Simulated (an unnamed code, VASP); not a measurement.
## One calculation of MnSb, two programs

```
CELL_PARAMETERS angstrom
0.00000 3.10029 3.10029
3.10029 0.00000 3.10029
3.10029 3.10029 0.00000
ATOMIC_POSITIONS crystal
Mn 0.00000 0.00000 0.00000
Sb 0.25000 0.25000 0.25000
```

Alike in both runs: task single point; functional r2SCAN; k mesh 10 × 10 × 10; occupations gaussian, width 0.05 eV; collinear spin.

```csv
,VASP,unnamed code
version,VASP 6.6.1,unnamed code
potentials or method,"VASP PAW PBE potentials, release 64 (Mn_pv, Sb)","scalar-relativistic, plane waves, PAW"
plane-wave cutoff (eV),520,500
valence electrons in the cell,18,30
```

The unnamed code gave:

| Quantity | Value |
| --- | --- |
| gap on the k mesh at the Fermi level (eV) | none |
| pressure (GPa) | 0.0 |
| net moment per atom (μB) | 2.00 |
| size of the moment on the site where the two differ most (μB) | 0.24 |

**Question.** What did VASP give for the same quantities?

**Answer.** gap on the k mesh at the Fermi level (eV): none; pressure (GPa): 0.1; net moment per atom (μB): 2.00; size of the moment on the site where the two differ most (μB): 0.28.

VASP's potentials were made for PBE, not for r2SCAN. Site moments also hang on the region over which each program counts them. A gap of «none» marks a metal or a gap that the smearing closes. VASP's potentials hold 18 valence electrons a cell and the unnamed code's 30, so a difference there can come from the potentials and not from the codes. The unnamed code's warnings: stability check not made.

Spin-orbit coupling is off throughout.

Cost of the runs:

- unnamed code: 21 s of wall time on 2 threads of an Arm Neoverse V2, started by `dft run input.yaml --threads 2 --pin off --max-ram 2662MiB --backend cpu --events-out ev --progress --plain --runs-dir out`.

Each run was timed once on a host shared with other jobs, which can slow it. A time includes anything else that the run computed. The unnamed code was a development build. These times show the scale of the cost.
